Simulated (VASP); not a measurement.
Set up this calculation in VASP 6.6.1, as the native input.

```
Task                   : single point
Functional             : r2SCAN
Potentials or basis    : VASP PAW PBE potentials, release 64 (Al, N)
Cutoff                 : 660 eV
k mesh                 : 3 × 3 × 2
Occupations            : gaussian, width 0.01 eV
Spin                   : no spin polarisation
Dipole correction      : no
Further INCAR settings : LREAL = Auto; ALGO = Normal; EDIFF = 1e-06; NBANDS = 186
```

AlN:

```
CELL_PARAMETERS angstrom
9.38576 0.00000 0.00000
-4.69288 8.12831 0.00000
0.00000 0.00000 10.03391
ATOMIC_POSITIONS crystal
Al 0.22263 0.11644 0.24593
Al 0.11534 0.22112 0.49860
Al 0.22473 0.10696 0.74818
Al 0.10924 0.21654 0.99363
Al 0.22188 0.44546 0.25264
Al 0.10751 0.55385 0.49161
Al 0.22362 0.44311 0.75148
Al 0.11336 0.56001 0.99872
Al 0.21426 0.77312 0.24584
Al 0.10219 0.89700 0.49004
Al 0.22156 0.77492 0.75220
Al 0.10626 0.88855 0.00105
Al 0.55357 0.11813 0.25048
Al 0.44353 0.22125 0.49885
Al 0.55493 0.11270 0.74883
Al 0.44381 0.22364 0.00350
Al 0.55886 0.44193 0.24496
Al 0.44572 0.55201 0.49543
Al 0.55584 0.44804 0.75443
Al 0.44372 0.55494 0.99946
Al 0.55223 0.77435 0.24805
Al 0.44086 0.88702 0.49336
Al 0.55243 0.77572 0.74738
Al 0.44723 0.88499 0.00357
Al 0.88778 0.11392 0.25062
Al 0.77481 0.22397 0.50358
Al 0.89049 0.10906 0.74665
Al 0.78306 0.22572 0.99675
Al 0.89028 0.44759 0.25165
Al 0.77206 0.55691 0.49620
Al 0.88506 0.44656 0.75168
Al 0.77659 0.56576 0.99992
Al 0.88866 0.76967 0.24714
Al 0.77337 0.88794 0.50318
Al 0.89428 0.77404 0.75718
Al 0.77360 0.89341 0.99656
N 0.23032 0.11178 0.44018
N 0.11422 0.22703 0.19023
N 0.21529 0.11009 0.93967
N 0.10975 0.22252 0.68503
N 0.22008 0.43508 0.43470
N 0.11581 0.54617 0.19354
N 0.21970 0.44187 0.93642
N 0.11092 0.55221 0.69462
N 0.22101 0.77554 0.44696
N 0.10265 0.89346 0.18744
N 0.23006 0.76753 0.94644
N 0.11515 0.88683 0.69157
N 0.55480 0.10737 0.44856
N 0.43630 0.20686 0.18987
N 0.55365 0.10952 0.94809
N 0.44670 0.21802 0.69962
N 0.55003 0.44229 0.44477
N 0.44260 0.54938 0.19302
N 0.55072 0.44729 0.94583
N 0.44518 0.55454 0.68932
N 0.55705 0.77799 0.43576
N 0.43465 0.88886 0.19476
N 0.55426 0.78172 0.94049
N 0.44346 0.88259 0.68762
N 0.88826 0.10924 0.43879
N 0.78123 0.22452 0.18665
N 0.88923 0.11325 0.93781
N 0.77726 0.22506 0.68322
N 0.89132 0.44702 0.44122
N 0.77452 0.55304 0.19376
N 0.89804 0.43585 0.93141
N 0.78196 0.55827 0.68911
N 0.88911 0.77936 0.43757
N 0.77592 0.88937 0.18923
N 0.89591 0.77836 0.94194
N 0.78095 0.88618 0.68620
```

One way to write it, as run:

POSCAR

```
AlN
1.0
    9.3857640000      0.0000000000      0.0000000000
   -4.6928820000      8.1283110000      0.0000000000
    0.0000000000      0.0000000000     10.0339100000
Al N
36 36
Direct
    0.2226260000      0.1164380000      0.2459310000
    0.1153400000      0.2211180000      0.4986010000
    0.2247280000      0.1069610000      0.7481810000
    0.1092440000      0.2165440000      0.9936300000
    0.2218840000      0.4454590000      0.2526380000
    0.1075050000      0.5538520000      0.4916100000
    0.2236200000      0.4431130000      0.7514750000
    0.1133590000      0.5600110000      0.9987250000
    0.2142550000      0.7731160000      0.2458440000
    0.1021920000      0.8969960000      0.4900430000
    0.2215610000      0.7749180000      0.7521970000
    0.1062630000      0.8885530000      1.0010520000
    0.5535700000      0.1181290000      0.2504790000
    0.4435260000      0.2212500000      0.4988470000
    0.5549310000      0.1126980000      0.7488280000
    0.4438130000      0.2236390000      1.0035040000
    0.5588620000      0.4419340000      0.2449620000
    0.4457160000      0.5520090000      0.4954280000
    0.5558360000      0.4480410000      0.7544340000
    0.4437250000      0.5549380000      0.9994620000
    0.5522290000      0.7743520000      0.2480460000
    0.4408560000      0.8870250000      0.4933560000
    0.5524290000      0.7757190000      0.7473780000
    0.4472290000      0.8849850000      1.0035730000
    0.8877760000      0.1139220000      0.2506200000
    0.7748080000      0.2239690000      0.5035790000
    0.8904870000      0.1090650000      0.7466490000
    0.7830610000      0.2257220000      0.9967540000
    0.8902850000      0.4475930000      0.2516540000
    0.7720600000      0.5569130000      0.4962010000
    0.8850590000      0.4465570000      0.7516820000
    0.7765900000      0.5657610000      0.9999230000
    0.8886610000      0.7696670000      0.2471360000
    0.7733730000      0.8879440000      0.5031760000
    0.8942790000      0.7740450000      0.7571820000
    0.7735980000      0.8934050000      0.9965610000
    0.2303190000      0.1117820000      0.4401850000
    0.1142200000      0.2270250000      0.1902340000
    0.2152890000      0.1100940000      0.9396690000
    0.1097460000      0.2225170000      0.6850320000
    0.2200760000      0.4350830000      0.4346980000
    0.1158050000      0.5461730000      0.1935400000
    0.2196980000      0.4418680000      0.9364240000
    0.1109200000      0.5522070000      0.6946160000
    0.2210150000      0.7755390000      0.4469580000
    0.1026500000      0.8934570000      0.1874410000
    0.2300650000      0.7675270000      0.9464360000
    0.1151510000      0.8868280000      0.6915720000
    0.5548030000      0.1073650000      0.4485620000
    0.4363000000      0.2068550000      0.1898670000
    0.5536460000      0.1095220000      0.9480920000
    0.4467030000      0.2180230000      0.6996210000
    0.5500320000      0.4422870000      0.4447720000
    0.4425970000      0.5493790000      0.1930230000
    0.5507200000      0.4472950000      0.9458270000
    0.4451850000      0.5545440000      0.6893200000
    0.5570480000      0.7779870000      0.4357620000
    0.4346500000      0.8888560000      0.1947570000
    0.5542640000      0.7817190000      0.9404860000
    0.4434580000      0.8825890000      0.6876170000
    0.8882560000      0.1092400000      0.4387870000
    0.7812320000      0.2245170000      0.1866500000
    0.8892270000      0.1132480000      0.9378070000
    0.7772640000      0.2250640000      0.6832240000
    0.8913180000      0.4470210000      0.4412190000
    0.7745160000      0.5530370000      0.1937610000
    0.8980370000      0.4358520000      0.9314120000
    0.7819620000      0.5582670000      0.6891120000
    0.8891150000      0.7793620000      0.4375730000
    0.7759240000      0.8893670000      0.1892310000
    0.8959130000      0.7783590000      0.9419440000
    0.7809510000      0.8861830000      0.6862030000
```

INCAR.step1

```
ALGO = Normal
EDIFF = 1E-5
ENCUT = 660
GGA = PE
GGA_COMPAT = False
ISMEAR = 0
KPAR = 4
LASPH = True
LCHARG = False
LREAL = Auto
LWAVE = True
NBANDS = 186
NELM = 120
PREC = Accurate
SIGMA = 0.01
```

INCAR.step2

```
ALGO = Normal
EDIFF = 1E-6
ENCUT = 660
GGA_COMPAT = False
ISIF = 2
ISMEAR = 0
ISTART = 1
KPAR = 4
LASPH = True
LCHARG = False
LMIXTAU = True
LREAL = Auto
LWAVE = False
METAGGA = R2SCAN
NBANDS = 186
NELM = 120
PREC = Accurate
SIGMA = 0.01
```

KPOINTS

```
k-points
0
Gamma
  3 3 2
```

Potentials or basis: VASP PAW PBE potentials, release 64 (Al, N).

Launch:

```bash
$ cat potpaw_PBE.64/Al/POTCAR potpaw_PBE.64/N/POTCAR > POTCAR
$ cp INCAR.step1 INCAR
$ mpirun -np 4 vasp_std > vasp.out
$ cp INCAR.step2 INCAR
$ mpirun -np 4 vasp_std > vasp.out
```

Results of the run:

The pressure is -3.3 GPa. The largest force is 3.460 eV/Å. The band gap on the k mesh is 4.41 eV.

Caveat: the cell stands under tension; the PAW data sets were made with another functional, which shifts forces and pressure a little.

Run time: 46 min on 4 MPI ranks on Intel(R) Xeon(R) 6975P-C (Granite Rapids), on a shared host, peak memory 2 GiB a rank.
